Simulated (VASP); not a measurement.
# BP (Imm2) in VASP: notebook

BP is run at these levels: LDA; tasks: single point.

Everything below comes from runs of VASP 6.6.1. Logs are shortened: lines on timing, memory, paths and dates and some standing lists are left out, and cuts for length are marked.

## 1. The cell of the first run

The structure is orthorhombic, space group Imm2 (No. 44). The conventional cell has a = 3.201 Å, b = 3.217 Å, c = 4.538 Å, α = 90.00°, β = 90.00°, γ = 90.00°. Within 2.6 Å of B (site symmetry mm2) lie 4 P at 1.96 to 1.97 Å. Within 2.6 Å of P (site symmetry mm2) lie 4 B at 1.96 to 1.97 Å.

## 2. Single point, LDA (strain +0.0050 x Voigt [0, 0, 0, 0, 1, 0])

File INCAR:

```
SYSTEM = BP
ALGO = Normal
EDIFF = 1E-7
ENCUT = 520
ISIF = 2
ISMEAR = 0
LASPH = .TRUE.
LCHARG = .FALSE.
LREAL = .FALSE.
LWAVE = .FALSE.
NBANDS = 11
NELM = 60
PREC = Accurate
SIGMA = 0.05
```

File KPOINTS:

```
k-points
0
G
  10 10 10
  0 0 0
```

File POSCAR:

```
BP
1.0
    0.0056725000      2.2690000000      2.2690000000
    2.2746725000      0.0000000000      2.2746725000
    2.2690000000      2.2690000000      0.0056725000
B P
1 1
Direct
    0.0000000000      0.0000000000      0.0000000000
    0.7500000000      0.7500000000      0.7500000000
```

Potentials or basis: VASP PAW LDA potentials, release 64 (B, P).

Launch:

```bash
$ cat potpaw_LDA.64/B/POTCAR potpaw_LDA.64/P/POTCAR > POTCAR
$ mpirun -np 1 vasp_std > vasp.out
```

OUTCAR:

```text
SYSTEM = BP
   EDIFF = 1E-7
   ENCUT = 520
   ISIF = 2
   ISMEAR = 0
   LASPH = .TRUE.
   LREAL = .FALSE.
   NELM = 60
   PREC = Accurate

 ion  position               nearest neighbor table
   1  0.000  0.000  0.000-   2 1.96   2 1.96   2 1.97   2 1.97
   2  0.750  0.750  0.750-   1 1.96   1 1.96   1 1.97   1 1.97

  LATTYP: Found a body centered orthorhombic cell.
 ALAT       =     3.2008284466
 B/A-ratio  =     1.0050125313
 C/A-ratio  =     1.4177579573

  Lattice vectors:

 A1 = (   0.0056725000,  -2.2690000000,   2.2690000000)
 A2 = (  -0.0056725000,  -2.2690000000,  -2.2690000000)
 A3 = (   2.2690000000,   2.2690000000,   0.0056725000)

Analysis of symmetry for initial positions (statically):
=====================================================================
 Subroutine PRICEL returns:
 Original cell was already a primitive cell.

 Routine SETGRP: Setting up the symmetry group for a
 body centered orthorhombic supercell.

 Subroutine GETGRP returns: Found  4 space group operations
 (whereof  4 operations were pure point group operations)
 out of a pool of  8 trial point group operations.

The static configuration has the point symmetry C_2v.

Analysis of symmetry for dynamics (positions and initial velocities):
=====================================================================
 Subroutine PRICEL returns:
 Original cell was already a primitive cell.

 Routine SETGRP: Setting up the symmetry group for a
 body centered orthorhombic supercell.

 Subroutine GETGRP returns: Found  4 space group operations
 (whereof  4 operations were pure point group operations)
 out of a pool of  8 trial point group operations.

The dynamic configuration has the point symmetry C_2v.

 Subroutine INISYM returns: Found  4 space group operations
 (whereof  4 operations are pure point group operations),
 and found     1 'primitive' translations

----------------------------------------------------------------------------------------

                                     Primitive cell

  volume of cell :      23.3631

  direct lattice vectors                    reciprocal lattice vectors
     0.005672500  2.269000000  2.269000000    -0.220913677  0.220361393  0.220913677
     2.274672500  0.000000000  2.274672500     0.219811863 -0.220361393  0.219811863
     2.269000000  2.269000000  0.005672500     0.220913677  0.220361393 -0.220913677

  length of vectors
     3.208855587  3.216872699  3.208855587     0.382315117  0.381042850  0.382315117

  position of ions in fractional coordinates (direct lattice)
     0.000000000  0.000000000  0.000000000
     0.750000000  0.750000000  0.750000000

  ion indices of the primitive-cell ions
   primitive index   ion index
                 1           1
                 2           2

----------------------------------------------------------------------------------------

 KPOINTS: k-points

Automatic generation of k-mesh.
 Grid dimensions read from file:
 generate k-points for:   10   10   10

 Generating k-lattice:

  Cartesian coordinates                     Fractional coordinates (reciprocal lattice)
    -0.022091368  0.022036139  0.022091368     0.100000000  0.000000000 -0.000000000
     0.021981186 -0.022036139  0.021981186     0.000000000  0.100000000  0.000000000
     0.022091368  0.022036139 -0.022091368    -0.000000000  0.000000000  0.100000000

  Length of vectors
     0.038231512  0.038104285  0.038231512

  Shift w.r.t. Gamma in fractional coordinates (k-lattice)
     0.000000000  0.000000000  0.000000000

 Subroutine IBZKPT returns following result:
 ===========================================

 Found    171 irreducible k-points:

 Following reciprocal coordinates:
            Coordinates               Weight
  0.000000  0.000000  0.000000      1.000000
  0.100000  0.000000 -0.000000      4.000000
  0.200000  0.000000 -0.000000      4.000000
  0.300000  0.000000  0.000000      4.000000
  0.400000  0.000000 -0.000000      4.000000
  0.500000  0.000000  0.000000      2.000000
[... 16 lines left out ...]
 -0.400000  0.200000  0.000000      8.000000
 -0.300000  0.200000  0.000000      8.000000
 [... further k-points ...]
   k-points           NKPTS =    171   k-points in BZ     NKDIM =    171   number of bands    NBANDS=     11
   number of dos      NEDOS =    301   number of ions     NIONS =      2
   total plane-waves  NPLWV =  13824
   dimension x,y,z NGX =    24 NGY =   24 NGZ =   24
   dimension x,y,z NGXF=    48 NGYF=   48 NGZF=   48
   ions per type =               1   1
   NGX,Y,Z   is equivalent  to a cutoff of  12.43, 12.40, 12.43 a.u.
   NGXF,Y,Z  is equivalent  to a cutoff of  24.87, 24.81, 24.87 a.u.
 SYSTEM =  BP
   PREC   = accura    normal or accurate (medium, high low for compatibility)
   ISTART =      0    job   : 0-new  1-cont  2-samecut
   ICHARG =      2    charge: 1-file 2-atom 10-const
   ISPIN  =      1    spin polarized calculation?
   LNONCOLLINEAR =      F non collinear calculations
[... 33 lines left out ...]
   LEPSILON=     F    determine dielectric tensor
   LRPA    =     F    only Hartree local field effects (RPA)
 non-spin polarized calculation
 Gauss-broadening in eV      SIGMA  =   0.05
  energy-cutoff  :      520.00
  volume of cell :       23.36
 maximum number of plane-waves:       638
   NGX = 11   NGY = 11   NGZ = 11

 number of electron       8.0000000 magnetization

 Free energy of the ion-electron system (eV)
  ---------------------------------------------------
  ext. energy  EPLUGINS =         0.00000000
  ---------------------------------------------------
  free energy    TOTEN  =       -14.38678307 eV

  energy without entropy =      -14.38678307  energy(sigma->0) =      -14.38678307

 E-fermi :   7.7197     XC(G=0): -11.0880

 val. band max:        7.4124983067   @ k =   0.0000   0.0000   0.0000
 cond. band min:       8.5919833032   @ k =   0.4000   0.0000   0.4000
 fundamental gap:      1.1794849965
 Fermi energy:         7.7197480949

 k-point     1 :       0.0000    0.0000    0.0000
  band No.  band energies     occupation
      1      -7.9842      2.00000
      2       7.3998      2.00000
      3       7.4058      2.00000
      4       7.4125      2.00000
      5      10.7334      0.00000
      6      10.7834      0.00000
      7      10.8360      0.00000
      8      14.7763      0.00000
      9      18.6632      0.00000
     10      19.5876      0.00000
     11      19.5880      0.00000

 k-point     2 :       0.1000    0.0000   -0.0000
  band No.  band energies     occupation
      1      -7.8035      2.00000
      2       6.1296      2.00000
      3       7.1024      2.00000
      4       7.1107      2.00000
      5      11.1453      0.00000
      6      11.1885      0.00000
      7      11.2397      0.00000
      8      15.2895      0.00000
      9      18.8525      0.00000
     10      18.8679      0.00000
     11      19.2328      0.00000

 k-point     3 :       0.2000    0.0000   -0.0000
  band No.  band energies     occupation
      1      -7.2680      2.00000
      2       3.8020      2.00000
      3       6.5422      2.00000
      4       6.5480      2.00000
      5      11.3934      0.00000
      6      11.8687      0.00000
      7      11.9316      0.00000
      8      16.4004      0.00000
      9      18.2111      0.00000
     10      18.2487      0.00000
     11      20.1032      0.00000

 k-point     4 :       0.3000    0.0000    0.0000
  band No.  band energies     occupation
      1      -6.4069      2.00000
      2       1.4451      2.00000
      3       6.0550      2.00000
      4       6.0563      2.00000
      5      11.3034      0.00000
      6      12.1968      0.00000
      7      12.2543      0.00000
      8      17.2209      0.00000
      9      18.7669      0.00000
     10      18.8254      0.00000
     11      20.3972      0.00000
[... 239 lines left out ...]
 k-point    22 :       0.5000    0.2000   -0.0000
  band No.  band energies     occupation
      1      -4.4094      2.00000
      2      -0.6383      2.00000
      3       3.3223      2.00000
      4       4.5786      2.00000
      5      10.3197      0.00000
      6      14.3432      0.00000
      7      14.4514      0.00000
      8      15.3599      0.00000
      9      20.0475      0.00000
     10      22.0844      0.00000
     11      23.8680      0.00000

 k-point    23 :      -0.4000    0.2000    0.0000
  band No.  band energies     occupation
      1      -4.1779      2.00000
      2      -0.9473      2.00000
      3       2.8720      2.00000
      4       4.9191      2.00000
      5      10.6716      0.00000
      6      13.9970      0.00000
      7      14.3057      0.00000
      8      17.4303      0.00000
      9      18.7950      0.00000
     10      19.7965      0.00000
     11      23.9578      0.00000

 k-point    24 :      -0.3000    0.2000    0.0000
  band No.  band energies     occupation
      1      -5.1184      2.00000
      2       0.4749      2.00000
      3       2.7443      2.00000
      4       5.4899      2.00000
      5      11.2443      0.00000
      6      13.4968      0.00000
      7      14.2396      0.00000
      8      16.6551      0.00000
      9      17.7717      0.00000
     10      19.9199      0.00000
     11      24.1906      0.00000

 [... further k-points ...]
[... 5 lines left out ...]
  --------------------------------------------------------------------------------------
  -------------------------------------------------------------------------------------
  Total       -0.7754093     -0.7760689     -0.7754093      0.0000000      0.0000000     -0.1459375
  in kB      -53.1754090    -53.2206406    -53.1754090      0.0000000      0.0000000    -10.0079869
  external PRESSURE =     -53.1904862 kB  Pullay stress =       0.0000000 kB

 VOLUME and BASIS-vectors are now :
 -----------------------------------------------------------------------------
  energy-cutoff  :      520.00
  volume of cell :       23.36
      direct lattice vectors                 reciprocal lattice vectors
     0.005672500  2.269000000  2.269000000    -0.220913677  0.220361393  0.220913677
     2.274672500  0.000000000  2.274672500     0.219811863 -0.220361393  0.219811863
     2.269000000  2.269000000  0.005672500     0.220913677  0.220361393 -0.220913677

 POSITION                                       TOTAL-FORCE (eV/Angst)
 -----------------------------------------------------------------------------------
      0.00000      0.00000      0.00000        -0.000000     -0.033472     -0.000000
      3.41201      3.40350      3.41201         0.000000      0.033472      0.000000
 -----------------------------------------------------------------------------------
    total drift:                               -0.000000      0.000001     -0.000000

  FREE ENERGIE OF THE ION-ELECTRON SYSTEM (eV)
  ---------------------------------------------------
  free  energy   TOTEN  =       -14.3867830729 eV

  energy  without entropy=      -14.3867830729  energy(sigma->0) =      -14.38678307
```

Run time: 10 s. Hardware: 1 thread of Intel Xeon 6975P-C (Granite Rapids), shared host; peak memory 0.15 GiB.

Results:

* Free energy: -14.3868 eV
* Pressure: -5.3 GPa
* Largest force: 0.033 eV/Å
* Band gap on the k mesh: 1.18 eV, indirect (least direct gap 3.32 eV)

Forces in eV/Å, atoms in the order of the input:
```
B    0.000 -0.033  0.000
P    0.000  0.033  0.000
```

Levels at points of the mesh, in eV from the valence-band top:
| k point | band 1 | band 2 | band 3 | band 4 | band 5 | band 6 | band 7 | band 8 | band 9 |
| --- | --- | --- | --- | --- | --- | --- | --- | --- | --- |
| (0.00, 0.00, 0.00) | -15.40 | -0.01 | -0.01 | 0.00 | 3.32 | 3.37 | 3.42 | 7.36 | 11.25 |
| (0.50, 0.00, 0.00) | -12.04 | -9.02 | -1.77 | -1.77 | 3.74 | 4.63 | 4.69 | 9.90 | 14.50 |
| (0.00, 0.50, 0.00) | -12.09 | -9.02 | -1.74 | -1.74 | 3.81 | 4.66 | 4.71 | 9.93 | 14.47 |
| (0.50, 0.50, 0.00) | -10.57 | -8.49 | -4.11 | -4.11 | 1.29 | 1.54 | 11.99 | 11.99 | 14.97 |
| (0.50, 0.00, 0.50) | -10.57 | -8.49 | -4.15 | -4.08 | 1.29 | 1.55 | 11.97 | 12.01 | 14.97 |

Caveat: the cell differs from its parent crystal (strain +0.0050 x Voigt [0, 0, 0, 0, 1, 0]).

[end of part 1 of 2]
